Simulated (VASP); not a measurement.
# In3PS3 (P6mm) in VASP: further runs

The runs below take In3PS3 through relaxation of cell and atoms, single point, with PBE.

All numbers are computed with VASP 6.6.1; they aren't measurements. Logs are shortened: lines on timing, memory, paths and dates and some standing lists are left out, and cuts for length are marked.

### 1 The cell of the first run

The structure is hexagonal, space group P6mm (No. 183). The conventional cell has a = 5.797 Å, b = 5.797 Å, c = 5.466 Å, α = 90.00°, β = 90.00°, γ = 120.00°. In (site symmetry 2mm) has 2 S at 2.70 to 2.77 Å and 4 In at 2.90 Å and 2 P at 2.96 Å within 3.6 Å. Within 3.9 Å of P (site symmetry 6mm) lie 6 In at 2.96 Å and 6 S at 3.63 Å. S (site symmetry 2mm) has 2 In at 2.70 to 2.77 Å and 4 S at 2.90 Å and 2 P at 3.63 Å within 3.7 Å.

The cell was generated, and may not be a known phase.

### 2 Relaxation of cell and atoms, PBE

The input, INCAR:

```
SYSTEM = In3PS3
ALGO     = Normal         ! electronic algorithm
EDIFF    = 1E-6           ! SCF threshold, eV
EDIFFG   = -0.01          ! ionic threshold
ENCUT    = 600            ! plane-wave cutoff, eV
GGA      = PE             ! functional
IBRION   = 2              ! ionic algorithm
ISIF     = 3              ! what is computed and relaxed
ISMEAR   = 0              ! smearing method
LASPH    = .TRUE.         ! aspherical terms in the spheres
LCHARG   = .FALSE.        ! write CHGCAR
LREAL    = .FALSE.        ! projectors in reciprocal space
LWAVE    = .FALSE.        ! write WAVECAR
NELM     = 80             ! most SCF steps
NSW      = 100            ! ionic steps
PREC     = Accurate       ! precision mode
SIGMA    = 0.1            ! smearing width, eV
```

The input, KPOINTS:

```
k-points
0
G
  6 6 8
  0 0 0
```

The input, POSCAR:

```
In3PS3
1.0
    5.7967622442      0.0000000000      0.0000000000
   -2.8983811221      5.0201433632      0.0000000000
    0.0000000000      0.0000000000      5.4662928846
In P S
3 1 3
Direct
    0.5000000000      0.0000000000      0.5568724886
    0.0000000000      0.5000000000      0.5568724886
    0.5000000000      0.5000000000      0.5568724886
    0.0000000000      0.0000000000      0.6630450718
    0.5000000000      0.0000000000      0.0637894808
    0.0000000000      0.5000000000      0.0637894808
    0.5000000000      0.5000000000      0.0637894808
```

Potentials or basis: VASP PAW PBE potentials, release 64 (In_d, P, S).

Started as:

```sh
$ cat potpaw_PBE.64/In_d/POTCAR potpaw_PBE.64/P/POTCAR potpaw_PBE.64/S/POTCAR > POTCAR
$ mpirun -np 1 vasp_std > vasp.out
```

OUTCAR:

```text
SYSTEM = In3PS3
   EDIFF = 1E-6
   EDIFFG = -0.01
   ENCUT = 600
   GGA = PE
   IBRION = 2
   ISIF = 3
   ISMEAR = 0
   LASPH = .TRUE.
   LREAL = .FALSE.
   NELM = 80
   NSW = 100
   PREC = Accurate

 ion  position               nearest neighbor table
   1  0.500  0.000  0.557-   5 2.70   5 2.77   3 2.90   2 2.90   3 2.90   2 2.90   4 2.96   4 2.96

   2  0.000  0.500  0.557-   6 2.70   6 2.77   3 2.90   3 2.90   1 2.90   1 2.90   4 2.96   4 2.96

   3  0.500  0.500  0.557-   7 2.70   7 2.77   2 2.90   2 2.90   1 2.90   1 2.90   4 2.96   4 2.96

   4  0.000  0.000  0.663-   1 2.96   1 2.96   3 2.96   2 2.96   2 2.96   3 2.96
   5  0.500  0.000  0.064-   1 2.70   1 2.77
   6  0.000  0.500  0.064-   2 2.70   2 2.77
   7  0.500  0.500  0.064-   3 2.70   3 2.77

  LATTYP: Found a hexagonal cell.
 ALAT       =     5.7967622442
 C/A-ratio  =     0.9429906997

  Lattice vectors:

 A1 = (   5.7967622442,   0.0000000000,   0.0000000000)
 A2 = (  -2.8983811221,   5.0201433632,   0.0000000000)
 A3 = (   0.0000000000,   0.0000000000,   5.4662928846)

Analysis of symmetry for initial positions (statically):
=====================================================================
 Subroutine PRICEL returns:
 Original cell was already a primitive cell.

 Routine SETGRP: Setting up the symmetry group for a
 hexagonal supercell.

 Subroutine GETGRP returns: Found 12 space group operations
 (whereof 12 operations were pure point group operations)
 out of a pool of 24 trial point group operations.

The static configuration has the point symmetry C_6v.

Analysis of symmetry for dynamics (positions and initial velocities):
=====================================================================
 Subroutine PRICEL returns:
 Original cell was already a primitive cell.

 Routine SETGRP: Setting up the symmetry group for a
 hexagonal supercell.

 Subroutine GETGRP returns: Found 12 space group operations
 (whereof 12 operations were pure point group operations)
 out of a pool of 24 trial point group operations.

The dynamic configuration has the point symmetry C_6v.

 Subroutine INISYM returns: Found 12 space group operations
 (whereof 12 operations are pure point group operations),
 and found     1 'primitive' translations

----------------------------------------------------------------------------------------

                                     Primitive cell

  volume of cell :     159.0723

  direct lattice vectors                    reciprocal lattice vectors
     5.796762244  0.000000000  0.000000000     0.172510094  0.099598749  0.000000000
    -2.898381122  5.020143363  0.000000000     0.000000000  0.199197498  0.000000000
     0.000000000  0.000000000  5.466292885     0.000000000  0.000000000  0.182939338

  length of vectors
     5.796762244  5.796762244  5.466292885     0.199197498  0.199197498  0.182939338

  position of ions in fractional coordinates (direct lattice)
     0.500000000  0.000000000  0.556872489
     1.000000000  0.500000000  0.556872489
     0.500000000  0.500000000  0.556872489
     0.000000000  0.000000000  0.663045072
     0.500000000  0.000000000  0.063789481
     1.000000000  0.500000000  0.063789481
     0.500000000  0.500000000  0.063789481

  ion indices of the primitive-cell ions
   primitive index   ion index
                 1           1
                 2           2
                 3           3
                 4           4
                 5           5
                 6           6
                 7           7

----------------------------------------------------------------------------------------

 KPOINTS: k-points

Automatic generation of k-mesh.
 Grid dimensions read from file:
 generate k-points for:    6    6    8

 Generating k-lattice:

  Cartesian coordinates                     Fractional coordinates (reciprocal lattice)
     0.028751682  0.016599792  0.000000000     0.166666667 -0.000000000  0.000000000
     0.000000000  0.033199583  0.000000000     0.000000000  0.166666667  0.000000000
     0.000000000  0.000000000  0.022867417     0.000000000  0.000000000  0.125000000

  Length of vectors
     0.033199583  0.033199583  0.022867417

  Shift w.r.t. Gamma in fractional coordinates (k-lattice)
     0.000000000  0.000000000  0.000000000

 Subroutine IBZKPT returns following result:
 ===========================================

 Found     35 irreducible k-points:

 Following reciprocal coordinates:
            Coordinates               Weight
  0.000000  0.000000  0.000000      1.000000
  0.166667  0.000000  0.000000      6.000000
  0.333333  0.000000  0.000000      6.000000
  0.500000  0.000000  0.000000      3.000000
  0.166667  0.166667  0.000000      6.000000
  0.333333  0.166667  0.000000     12.000000
[... 16 lines left out ...]
  0.166667  0.000000  0.375000     12.000000
  0.333333  0.000000  0.375000     12.000000
 [... further k-points ...]
   k-points           NKPTS =     35   k-points in BZ     NKDIM =     35   number of bands    NBANDS=     37
   number of dos      NEDOS =    301   number of ions     NIONS =      7
   total plane-waves  NPLWV = 110592
   dimension x,y,z NGX =    48 NGY =   48 NGZ =   48
   dimension x,y,z NGXF=    96 NGYF=   96 NGZF=   96
   ions per type =               3   1   3
   NGX,Y,Z   is equivalent  to a cutoff of  13.77, 13.77, 14.60 a.u.
   NGXF,Y,Z  is equivalent  to a cutoff of  27.53, 27.53, 29.20 a.u.
 SYSTEM =  In3PS3
   PREC   = accura    normal or accurate (medium, high low for compatibility)
   ISTART =      0    job   : 0-new  1-cont  2-samecut
   ICHARG =      2    charge: 1-file 2-atom 10-const
   ISPIN  =      1    spin polarized calculation?
   LNONCOLLINEAR =      F non collinear calculations
   LSORBIT =      F    spin-orbit coupling
   LASPH  =      T    aspherical Exc in radial PAW
   ENCUT  =  600.0 eV  44.10 Ry    6.64 a.u.  11.58 11.58 10.92*2*pi/ulx,y,z
   NELM   =     80;   NELMIN=  2; NELMDL= -5     # of ELM steps
   EDIFF  = 0.1E-05   stopping-criterion for ELM
   LREAL  =      F    real-space projection
   EDIFFG = -.1E-01   stopping-criterion for IOM
   NSW    =    100    number of steps for IOM
   IBRION =      2    ionic relax: 0-MD 1-quasi-New 2-CG
   NFREE  =      1    steps in history (QN), initial steepest desc. (CG)
   ISIF   =      3    stress and relaxation
   ISYM   =      2    0-nonsym 1-usesym 2-fastsym
   POTIM  = 0.5000    time-step for ionic-motion
   TEBEG  =    0.0;   TEEND  =   0.0 temperature during run
   PSTRESS=    0.0 pullay stress
   NELECT =      62.0000    total number of electrons
   NUPDOWN=      -1.0000    fix difference up-down
   EMIN   =  10.00;   EMAX   =-10.00  energy-range for DOS
   EFERMI =   0.00;   METHOD = LEGACY
   ISMEAR =     0;   SIGMA  =   0.10  broadening in eV -4-tet -1-fermi 0-gaus
   EFERMI_NEDOS =   21; number of points for ismear=-14 and -15
   IALGO  =     38    algorithm
   IMIX   =      4    mixing-type and parameters
     AMIX     =   0.40;   BMIX     =  1.00
     AMIX_MAG =   1.60;   BMIX_MAG =  1.00
  volume/ion in A,a.u.               =      22.72       153.35
  Fermi-wavevector in a.u.,A,eV,Ry     =   1.195842  2.259814 19.456857  1.430039
  Thomas-Fermi vector in A             =   2.331798
   LORBIT       =      0    0 simple, 1 ext, 2 COOP (PROOUT), +10 PAW based schemes
   GGA     = PE    functional components
   LHFCALC =     F    Hartree Fock is set to
   AEXX    =    0.0000 exact exchange contribution
   IVDW    =     0    specifies the selected vdW correction
   LEPSILON=     F    determine dielectric tensor
   LRPA    =     F    only Hartree local field effects (RPA)
 conjugate gradient relaxation of ions
 non-spin polarized calculation
 Gauss-broadening in eV      SIGMA  =   0.10
  energy-cutoff  :      600.00
  volume of cell :      159.07
 maximum number of plane-waves:      5344
 NGX is ok and might be reduce to    48

--------------------------------------- Ionic step        1  -------------------------------------------

 number of electron      61.9999995 magnetization

 Free energy of the ion-electron system (eV)
  ---------------------------------------------------
  ext. energy  EPLUGINS =         0.00000000
  ---------------------------------------------------
  free energy    TOTEN  =       -22.83643565 eV

  energy without entropy =      -22.82299603  energy(sigma->0) =      -22.82971584

------------------------ aborting loop because EDIFF is reached ----------------------------------------

  FORCE on cell =-STRESS in cart. coord.  units (eV):
  Direction    XX          YY          ZZ          XY          YZ          ZX
  --------------------------------------------------------------------------------------
  -------------------------------------------------------------------------------------
  Total        0.0697259      0.0697259      0.0786904      0.0000000      0.0000000      0.0000000
  in kB        0.7022795      0.7022795      0.7925701      0.0000000      0.0000000      0.0000000
  external PRESSURE =       0.7323764 kB  Pullay stress =       0.0000000 kB
[... 190 lines left out ...]
  energy  without entropy=      -22.8231078187  energy(sigma->0) =      -22.82985321

--------------------------------------- Ionic step        6  -------------------------------------------

 number of electron      61.9999997 magnetization

 Free energy of the ion-electron system (eV)
  ---------------------------------------------------
  ext. energy  EPLUGINS =         0.00000000
  ---------------------------------------------------
  free energy    TOTEN  =       -22.83667118 eV

  energy without entropy =      -22.82314783  energy(sigma->0) =      -22.82990950

 E-fermi :   5.8349     XC(G=0):  -9.8783

 val. band max:        5.8318547801   @ k =   0.1667   0.1667   0.2500
 cond. band min:       5.8852653512   @ k =   0.3333   0.1667   0.2500
 fundamental gap:      0.0534105711
 Fermi energy:         5.8348544286

 k-point     1 :       0.0000    0.0000    0.0000
  band No.  band energies     occupation
      1      -9.5955      2.00000
      2      -9.3834      2.00000
      3      -9.3834      2.00000
      4      -9.2458      2.00000
      5      -9.1518      2.00000
      6      -8.9458      2.00000
[... 949 lines left out ...]
     36       8.5679      0.00000
     37       8.8845      0.00000

 [... further k-points ...]

------------------------ aborting loop because EDIFF is reached ----------------------------------------

  FORCE on cell =-STRESS in cart. coord.  units (eV):
  Direction    XX          YY          ZZ          XY          YZ          ZX
  --------------------------------------------------------------------------------------
  -------------------------------------------------------------------------------------
  Total       -0.0122275     -0.0122275      0.0142394      0.0000000      0.0000000      0.0000000
  in kB       -0.1230129     -0.1230129      0.1432537      0.0000000      0.0000000      0.0000000
  external PRESSURE =      -0.0342574 kB  Pullay stress =       0.0000000 kB
[... 22 lines left out ...]
  FREE ENERGIE OF THE ION-ELECTRON SYSTEM (eV)
  ---------------------------------------------------
  free  energy   TOTEN  =       -22.8366711762 eV

  energy  without entropy=      -22.8231478294  energy(sigma->0) =      -22.82990950

 reached required accuracy - stopping structural energy minimisation
```

It took 15 min on 1 thread of Intel Xeon 8259CL, shared host; peak memory 0.49 GiB.

What came out:

```yaml
Free_energy: -22.8367 eV
Relaxed_volume: 22.75 Å³/atom
Relaxed_cell: a = 5.800 Å, b = 5.800 Å, c = 5.467 Å, α = 90.00°, β = 90.00°, γ = 120.00°
Space_group_after_relaxing_to_0.1_Å: P6mm (No. 183)
Energy_gained_by_relaxing: 0.0 meV/atom
Ionic_steps: 6
Pressure_after_relaxing: 0.0 GPa
Largest_force_after_relaxing: 0.007 eV/Å
Band_gap_on_the_k_mesh: zero (bands 31 and 32 overlap by 1.39 eV)
```

Forces on the atoms (eV/Å):
```
In   0.000  0.000 -0.007
In   0.000  0.000 -0.007
In   0.000  0.000 -0.007
P    0.000  0.000  0.007
S    0.000  0.000  0.005
S    0.000  0.000  0.005
S    0.000  0.000  0.005
```

Step by step:
```tsv
step	energy change (eV)	largest force (eV/Å)	pressure (GPa)	volume (Å³)
1	0.0000	0.0301	0.07	159.07
2	-0.0001	0.0251	-0.01	159.31
3	-0.0001	0.0226	-0.06	159.43
4	-0.0001	0.0230	-0.04	159.37
5	-0.0002	0.0203	-0.03	159.34
6	-0.0002	0.0073	0.00	159.26
```

Final structure:
```xyz
7
Lattice="5.7996 0.0000 0.0000 -2.8998 5.0226 0.0000 0.0000 0.0000 5.4673" Properties=species:S:1:pos:R:3 pbc="T T T"
In    0.0000    5.0226    3.0453
In    4.3497    2.5113    3.0453
In    1.4499    2.5113    3.0453
P     2.8998    5.0226    3.6339
S     2.8998    0.0000    0.3452
S    -1.4499    2.5113    0.3452
S     1.4499    2.5113    0.3452
```

Caveat: spin-orbit coupling is left out, which moves the levels of the heavy elements.

### 3 Single point, PBE

The input, INCAR:

```
  PREC = Accurate
  ENCUT = 500
  EDIFF = 1E-6
  ISMEAR = 0
  SIGMA = 0.2
  LREAL = False
  LASPH = True
  NELM = 120
  ALGO = Normal
  ISIF = 2
  LWAVE = False
  LCHARG = False
  GGA = PE
  NBANDS = 40
  GGA_COMPAT = False
```

The input, KPOINTS:

```
Automatic mesh
0
Gamma
  4 6 6
```

The input, POSCAR:

```
In3PS3
1.0
    0.0000000000      0.0000000000      5.4678067588
    5.7990238756      0.0000000000      0.0000000000
   -2.8995119378      5.0221019935      0.0000000000
In P S
3 1 3
Direct
    0.5566809927      0.5000000000      1.0000000000
    0.5566809927      1.0000000000      0.5000000000
    0.5566809927      0.5000000000      0.5000000000
    0.6653797583      0.0000000000      0.0000000000
    0.0632027479      0.5000000000      0.0000000000
    0.0632027479      1.0000000000      0.5000000000
    0.0632027479      0.5000000000      0.5000000000
```

Potentials or basis: VASP PAW PBE potentials, release 64 (In_d, P, S).

Started as:

```sh
$ cat potpaw_PBE.64/In_d/POTCAR potpaw_PBE.64/P/POTCAR potpaw_PBE.64/S/POTCAR > POTCAR
$ mpirun -np 1 vasp_std > vasp.out
```

It took 2.4 min on 1 thread of Intel Xeon (Emerald Rapids), shared host; peak memory 0.3 GiB.

The run converged. Its results:

| Quantity | Value |
| --- | --- |
| Free energy | -22.8270 eV |
| Pressure | -0.1 GPa |
| Largest force | 0.017 eV/Å |
| Band gap on the k mesh | zero (bands 31 and 32 overlap by 1.35 eV) |

Forces in eV/Å, atoms in the order of the input:
```
In   0.000  0.000 -0.008
In   0.000  0.000 -0.008
In   0.000  0.000 -0.008
P    0.000  0.000 -0.017
S    0.000  0.000  0.014
S    0.000  0.000  0.014
S    0.000  0.000  0.014
```

Stress tensor (GPa, compression positive):
```
-0.02  0.00  0.00
 0.00 -0.02  0.00
 0.00  0.00 -0.19
```

Levels at points of the mesh, in eV from the Fermi level:
```tsv
k point	band 28	band 29	band 30	band 31	band 32	band 33	band 34	band 35
(0.00, 0.00, 0.00)	-2.15	-1.92	-1.49	-1.49	-0.13	0.85	1.62	1.62
(0.50, 0.00, 0.00)	-2.88	-1.58	-0.42	0.93	1.64	1.66	1.66	1.87
(0.00, 0.50, 0.00)	-1.93	-1.60	-1.56	-0.77	0.41	1.21	1.42	1.44
(0.50, 0.50, 0.00)	-1.30	-1.27	-0.91	-0.42	0.32	1.37	1.50	2.22
```

Caveat: spin-orbit coupling is left out, which moves the levels of the heavy elements.

The gap in the log of VASP goes by the Fermi energy; the results here count the filled bands.